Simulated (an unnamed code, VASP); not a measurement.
## Two plane-wave programs on Si2W

```
CELL_PARAMETERS angstrom
-1.60600 1.60600 3.94000
1.60600 -1.60600 3.94000
1.60600 1.60600 -3.94000
ATOMIC_POSITIONS crystal
Si 0.33445 0.33445 0.00000
Si 0.66555 0.66555 0.00000
W 0.00000 0.00000 0.00000
```

Alike in both runs: task electric field gradients; functional PBE; k mesh 14 × 14 × 14; occupations fermi-dirac, width 0.05 eV; non-collinear spin, spin-orbit coupling.

|  | VASP | unnamed code |
| --- | --- | --- |
| version | VASP 6.6.1 | unnamed code |
| potentials or method | VASP PAW PBE potentials, release 64 (Si, W_sv) | plane-wave PAW |
| plane-wave cutoff (eV) | 520 | 420 |
| valence electrons in the cell | 22 | 22 |

```csv
,VASP,unnamed code,unnamed code less VASP
pressure (GPa),2.3,1.8,-0.46
"traceless stress, the component that is largest in VASP (GPa)",-1.78,-1.80,-0.026
rms of the force components (eV/Å),0.006,0.005,-0.0016
size of Vzz on the site where it differs most (V/Å²),121.4,149.0,+27.57
```

Atom by atom the forces differ by 0.002 eV/Å (rms over components).

How long it took:

|  | VASP | unnamed code |
| --- | --- | --- |
| wall time | not given | 60 s |
| run on | 2 cores (one MPI rank each) | 1 thread |
| processor | AMD EPYC 9R45 (Zen 5) | Arm Neoverse V2 |
| launch command | `mpirun -np 2 vasp_ncl > vasp.out` | `dft run input.yaml --threads 1 --pin off --max-ram 3072MiB --backend cpu --events-out ev --progress --plain --runs-dir out` |

Each time is that of a single run on a host shared with other jobs, which can slow it. A time includes anything else that the run computed. The unnamed code was a development build. These times show the scale of the cost.
